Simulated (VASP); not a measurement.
# GaAs (F-43m) in VASP: single point with PBE

Aim: the single point of GaAs with PBE.

Program: VASP 6.6.1. These are calculated values, not measurements. Logs are shortened: lines on timing, memory, paths and dates and some standing lists are left out, and cuts for length are marked.

**1. The cell of the first run**

Symmetry: F-43m, No. 216, cubic system. The conventional cell has a = 5.745 Å, b = 5.745 Å, c = 5.745 Å, α = 90.00°, β = 90.00°, γ = 90.00°. Within 3.3 Å of Ga (site symmetry -43m) lie 4 As at 2.49 Å. As (site symmetry -43m) has 4 Ga at 2.49 Å within 3.3 Å.

**2. Single point, PBE**

Input file INCAR:

```
SYSTEM = GaAs
PREC     = Accurate       ! precision mode
ENCUT    = 500            ! plane-wave cutoff, eV
EDIFF    = 1E-6           ! SCF threshold, eV
ISMEAR   = 0              ! smearing method
SIGMA    = 0.01           ! smearing width, eV
LREAL    = .False.        ! projectors in reciprocal space
LASPH    = .True.         ! aspherical terms in the spheres
NELM     = 120            ! most SCF steps
ALGO     = Normal         ! electronic algorithm
ISIF     = 2              ! what is computed and relaxed
LWAVE    = .False.        ! write WAVECAR
LCHARG   = .False.        ! write CHGCAR
GGA      = PE             ! functional
NBANDS   = 16             ! bands
GGA_COMPAT= .False.
```

Input file KPOINTS:

```
Automatic mesh
0
Gamma
  10 10 10
  0 0 0
```

Input file POSCAR:

```
GaAs
1.0
    0.0000000000      2.8725648353      2.8725648353
    2.8725648353      0.0000000000      2.8725648353
    2.8725648353      2.8725648353      0.0000000000
Ga As
1 1
Direct
    0.0000000000      0.0000000000      0.0000000000
    0.2500000000      0.2500000000      0.2500000000
```

Potentials or basis: VASP PAW PBE potentials, release 64 (Ga_d, As).

On the command line:

```bash
cat potpaw_PBE.64/Ga_d/POTCAR potpaw_PBE.64/As/POTCAR > POTCAR
mpirun -np 1 vasp_std > vasp.out
```

OUTCAR:

```text
SYSTEM = GaAs
   PREC = Accurate
   ENCUT = 500
   EDIFF = 1E-6
   ISMEAR = 0
   LREAL = .False.
   LASPH = .True.
   NELM = 120
   ISIF = 2
   GGA = PE

 ion  position               nearest neighbor table
   1  0.000  0.000  0.000-   2 2.49   2 2.49   2 2.49   2 2.49
   2  0.250  0.250  0.250-   1 2.49   1 2.49   1 2.49   1 2.49

  LATTYP: Found a face centered cubic cell.
 ALAT       =     5.7451296706

  Lattice vectors:

 A1 = (   0.0000000000,   2.8725648353,   2.8725648353)
 A2 = (   2.8725648353,   0.0000000000,   2.8725648353)
 A3 = (   2.8725648353,   2.8725648353,   0.0000000000)

Analysis of symmetry for initial positions (statically):
=====================================================================
 Subroutine PRICEL returns:
 Original cell was already a primitive cell.

 Routine SETGRP: Setting up the symmetry group for a
 face centered cubic supercell.

 Subroutine GETGRP returns: Found 24 space group operations
 (whereof 24 operations were pure point group operations)
 out of a pool of 48 trial point group operations.

The static configuration has the point symmetry T_d .

Analysis of symmetry for dynamics (positions and initial velocities):
=====================================================================
 Subroutine PRICEL returns:
 Original cell was already a primitive cell.

 Routine SETGRP: Setting up the symmetry group for a
 face centered cubic supercell.

 Subroutine GETGRP returns: Found 24 space group operations
 (whereof 24 operations were pure point group operations)
 out of a pool of 48 trial point group operations.

The dynamic configuration has the point symmetry T_d .

 Subroutine INISYM returns: Found 24 space group operations
 (whereof 24 operations are pure point group operations),
 and found     1 'primitive' translations

----------------------------------------------------------------------------------------

                                     Primitive cell

  volume of cell :      47.4067

  direct lattice vectors                    reciprocal lattice vectors
     0.000000000  2.872564835  2.872564835    -0.174060475  0.174060475  0.174060475
     2.872564835  0.000000000  2.872564835     0.174060475 -0.174060475  0.174060475
     2.872564835  2.872564835  0.000000000     0.174060475  0.174060475 -0.174060475

  length of vectors
     4.062420149  4.062420149  4.062420149     0.301481586  0.301481586  0.301481586

  position of ions in fractional coordinates (direct lattice)
     0.000000000  0.000000000  0.000000000
     0.250000000  0.250000000  0.250000000

  ion indices of the primitive-cell ions
   primitive index   ion index
                 1           1
                 2           2

----------------------------------------------------------------------------------------

 KPOINTS: Automatic mesh

Automatic generation of k-mesh.
 Grid dimensions read from file:
 generate k-points for:   10   10   10

 Generating k-lattice:

  Cartesian coordinates                     Fractional coordinates (reciprocal lattice)
    -0.017406048  0.017406048  0.017406048     0.100000000  0.000000000  0.000000000
     0.017406048 -0.017406048  0.017406048     0.000000000  0.100000000  0.000000000
     0.017406048  0.017406048 -0.017406048     0.000000000  0.000000000  0.100000000

  Length of vectors
     0.030148159  0.030148159  0.030148159

  Shift w.r.t. Gamma in fractional coordinates (k-lattice)
     0.000000000  0.000000000  0.000000000

 Subroutine IBZKPT returns following result:
 ===========================================

 Found     47 irreducible k-points:

 Following reciprocal coordinates:
            Coordinates               Weight
  0.000000  0.000000  0.000000      1.000000
  0.100000  0.000000  0.000000      8.000000
  0.200000  0.000000  0.000000      8.000000
  0.300000  0.000000  0.000000      8.000000
  0.400000  0.000000  0.000000      8.000000
  0.500000  0.000000  0.000000      4.000000
[... 16 lines left out ...]
  0.300000  0.300000  0.000000      6.000000
  0.400000  0.300000  0.000000     24.000000
 [... further k-points ...]
   k-points           NKPTS =     47   k-points in BZ     NKDIM =     47   number of bands    NBANDS=     16
   number of dos      NEDOS =    301   number of ions     NIONS =      2
   total plane-waves  NPLWV =  27000
   dimension x,y,z NGX =    30 NGY =   30 NGZ =   30
   dimension x,y,z NGXF=    60 NGYF=   60 NGZF=   60
   ions per type =               1   1
   NGX,Y,Z   is equivalent  to a cutoff of  12.28, 12.28, 12.28 a.u.
   NGXF,Y,Z  is equivalent  to a cutoff of  24.55, 24.55, 24.55 a.u.
 SYSTEM =  GaAs
   PREC   = accura    normal or accurate (medium, high low for compatibility)
   ISTART =      0    job   : 0-new  1-cont  2-samecut
   ICHARG =      2    charge: 1-file 2-atom 10-const
   ISPIN  =      1    spin polarized calculation?
   LNONCOLLINEAR =      F non collinear calculations
   LSORBIT =      F    spin-orbit coupling
   LASPH  =      T    aspherical Exc in radial PAW
   ENCUT  =  500.0 eV  36.75 Ry    6.06 a.u.   7.41  7.41  7.41*2*pi/ulx,y,z
   NELM   =    120;   NELMIN=  2; NELMDL= -5     # of ELM steps
   EDIFF  = 0.1E-05   stopping-criterion for ELM
   LREAL  =      F    real-space projection
   EDIFFG = 0.1E-04   stopping-criterion for IOM
   NSW    =      0    number of steps for IOM
   IBRION =     -1    ionic relax: 0-MD 1-quasi-New 2-CG
   NFREE  =      0    steps in history (QN), initial steepest desc. (CG)
   ISIF   =      2    stress and relaxation
   ISYM   =      2    0-nonsym 1-usesym 2-fastsym
   POTIM  = 0.5000    time-step for ionic-motion
   TEBEG  =    0.0;   TEEND  =   0.0 temperature during run
   PSTRESS=    0.0 pullay stress
   NELECT =      18.0000    total number of electrons
   NUPDOWN=      -1.0000    fix difference up-down
   EMIN   =  10.00;   EMAX   =-10.00  energy-range for DOS
   EFERMI =   0.00;   METHOD = LEGACY
   ISMEAR =     0;   SIGMA  =   0.01  broadening in eV -4-tet -1-fermi 0-gaus
   EFERMI_NEDOS =   21; number of points for ismear=-14 and -15
   IALGO  =     38    algorithm
   IMIX   =      4    mixing-type and parameters
     AMIX     =   0.40;   BMIX     =  1.00
     AMIX_MAG =   1.60;   BMIX_MAG =  1.00
  volume/ion in A,a.u.               =      23.70       159.96
  Fermi-wavevector in a.u.,A,eV,Ry     =   1.185457  2.240189 19.120382  1.405308
  Thomas-Fermi vector in A             =   2.321650
   LORBIT       =      0    0 simple, 1 ext, 2 COOP (PROOUT), +10 PAW based schemes
   GGA     = PE    functional components
   LHFCALC =     F    Hartree Fock is set to
   AEXX    =    0.0000 exact exchange contribution
   IVDW    =     0    specifies the selected vdW correction
   LEPSILON=     F    determine dielectric tensor
   LRPA    =     F    only Hartree local field effects (RPA)
 non-spin polarized calculation
 Gauss-broadening in eV      SIGMA  =   0.01
  energy-cutoff  :      500.00
  volume of cell :       47.41
 maximum number of plane-waves:      1243
 NGX is ok and might be reduce to    30

 number of electron      17.9999987 magnetization

 Free energy of the ion-electron system (eV)
  ---------------------------------------------------
  ext. energy  EPLUGINS =         0.00000000
  ---------------------------------------------------
  free energy    TOTEN  =        -8.27512864 eV

  energy without entropy =       -8.27512864  energy(sigma->0) =       -8.27512864

 E-fermi :   3.5621     XC(G=0):  -9.3734

 val. band max:        3.4907160988   @ k =   0.0000   0.0000   0.0000
 cond. band min:       3.6547575800   @ k =   0.0000   0.0000   0.0000
 fundamental gap:      0.1640414812
 Fermi energy:         3.5620609745

 k-point     1 :       0.0000    0.0000    0.0000
  band No.  band energies     occupation
      1     -11.2362      2.00000
      2     -11.2362      2.00000
      3     -11.2362      2.00000
      4     -11.1682      2.00000
      5     -11.1682      2.00000
      6      -8.8998      2.00000
[... 8 lines left out ...]
     15      13.4947      0.00000
     16      13.4947      0.00000

 k-point     2 :       0.1000    0.0000    0.0000
  band No.  band energies     occupation
      1     -11.2432      2.00000
      2     -11.2342      2.00000
      3     -11.2342      2.00000
      4     -11.1682      2.00000
      5     -11.1682      2.00000
      6      -8.7905      2.00000
[... 8 lines left out ...]
     15      12.8634      0.00000
     16      12.8634      0.00000

 k-point     3 :       0.2000    0.0000    0.0000
  band No.  band energies     occupation
      1     -11.2605      2.00000
      2     -11.2294      2.00000
      3     -11.2294      2.00000
      4     -11.1682      2.00000
      5     -11.1682      2.00000
      6      -8.4767      2.00000
[... 8 lines left out ...]
     15      12.3890      0.00000
     16      12.4234      0.00000

 k-point     4 :       0.3000    0.0000    0.0000
  band No.  band energies     occupation
      1     -11.2804      2.00000
      2     -11.2242      2.00000
      3     -11.2242      2.00000
      4     -11.1672      2.00000
      5     -11.1672      2.00000
      6      -8.0090      2.00000
[... 8 lines left out ...]
     15      12.7323      0.00000
     16      12.7323      0.00000

 k-point     5 :       0.4000    0.0000    0.0000
  band No.  band energies     occupation
      1     -11.2955      2.00000
      2     -11.2208      2.00000
      3     -11.2208      2.00000
      4     -11.1657      2.00000
      5     -11.1657      2.00000
      6      -7.5170      2.00000
[... 8 lines left out ...]
     15      13.8845      0.00000
     16      13.8845      0.00000

 k-point     6 :       0.5000    0.0000    0.0000
  band No.  band energies     occupation
      1     -11.3011      2.00000
      2     -11.2197      2.00000
      3     -11.2197      2.00000
      4     -11.1649      2.00000
      5     -11.1649      2.00000
      6      -7.2802      2.00000
[... 8 lines left out ...]
     15      15.1242      0.00000
     16      15.1242      0.00000
[... 267 lines left out ...]
 k-point    21 :      -0.3000    0.2000    0.0000
  band No.  band energies     occupation
      1     -11.2992      2.00000
      2     -11.2168      2.00000
      3     -11.2154      2.00000
      4     -11.1691      2.00000
      5     -11.1674      2.00000
      6      -7.3748      2.00000
[... 8 lines left out ...]
     15      13.5009      0.00000
     16      15.3581      0.00000

 k-point    22 :      -0.2000    0.2000    0.0000
  band No.  band energies     occupation
      1     -11.2864      2.00000
      2     -11.2214      2.00000
      3     -11.2197      2.00000
      4     -11.1705      2.00000
      5     -11.1663      2.00000
      6      -7.8470      2.00000
[... 8 lines left out ...]
     15      13.8753      0.00000
     16      14.5498      0.00000

 k-point    23 :       0.3000    0.3000    0.0000
  band No.  band energies     occupation
      1     -11.3021      2.00000
      2     -11.2095      2.00000
      3     -11.2095      2.00000
      4     -11.1809      2.00000
      5     -11.1610      2.00000
      6      -7.6949      2.00000
[... 8 lines left out ...]
     15      14.8947      0.00000
     16      15.6301      0.00000

 k-point    24 :       0.4000    0.3000    0.0000
  band No.  band energies     occupation
      1     -11.3125      2.00000
      2     -11.2057      2.00000
      3     -11.2045      2.00000
      4     -11.1825      2.00000
      5     -11.1600      2.00000
      6      -7.2921      2.00000
[... 8 lines left out ...]
     15      15.5565      0.00000
     16      15.9871      0.00000

 [... further k-points ...]

------------------------ aborting loop because EDIFF is reached ----------------------------------------

  FORCE on cell =-STRESS in cart. coord.  units (eV):
  Direction    XX          YY          ZZ          XY          YZ          ZX
  --------------------------------------------------------------------------------------
  -------------------------------------------------------------------------------------
  Total        0.0433711      0.0433711      0.0433711      0.0000000     -0.0000000      0.0000000
  in kB        1.4657898      1.4657898      1.4657898      0.0000000     -0.0000000      0.0000000
  external PRESSURE =       1.4657898 kB  Pullay stress =       0.0000000 kB

 VOLUME and BASIS-vectors are now :
 -----------------------------------------------------------------------------
  energy-cutoff  :      500.00
  volume of cell :       47.41
      direct lattice vectors                 reciprocal lattice vectors
     0.000000000  2.872564835  2.872564835    -0.174060475  0.174060475  0.174060475
     2.872564835  0.000000000  2.872564835     0.174060475 -0.174060475  0.174060475
     2.872564835  2.872564835  0.000000000     0.174060475  0.174060475 -0.174060475

 POSITION                                       TOTAL-FORCE (eV/Angst)
 -----------------------------------------------------------------------------------
      0.00000      0.00000      0.00000         0.000000      0.000000      0.000000
      1.43628      1.43628      1.43628        -0.000000     -0.000000     -0.000000
 -----------------------------------------------------------------------------------
    total drift:                                0.000000      0.000000      0.000000

  FREE ENERGIE OF THE ION-ELECTRON SYSTEM (eV)
  ---------------------------------------------------
  free  energy   TOTEN  =        -8.2751286390 eV

  energy  without entropy=       -8.2751286390  energy(sigma->0) =       -8.27512864
```

It took 29 s on 1 thread of Intel Xeon 8481C, shared host; peak memory 0.19 GiB.

What came out:

```yaml
Free_energy: -8.2751 eV
Pressure: 0.1 GPa
Band_gap_on_the_k_mesh: 0.16 eV
```

Levels at points of the mesh, in eV from the valence-band top:
| k point | band 5 | band 6 | band 7 | band 8 | band 9 | band 10 | band 11 | band 12 | band 13 | band 14 |
| --- | --- | --- | --- | --- | --- | --- | --- | --- | --- | --- |
| (0.00, 0.00, 0.00) | -14.66 | -12.39 | 0.00 | 0.00 | 0.00 | 0.16 | 3.72 | 3.72 | 3.72 | 7.44 |
| (0.50, 0.00, 0.00) | -14.66 | -10.77 | -6.38 | -1.07 | -1.07 | 0.87 | 4.62 | 4.62 | 7.70 | 10.04 |
| (0.50, 0.50, 0.00) | -14.65 | -10.09 | -6.60 | -2.51 | -2.51 | 1.55 | 1.67 | 9.79 | 9.79 | 10.55 |

Caveat: semilocal functionals underestimate gaps, and a narrow one can read as zero.
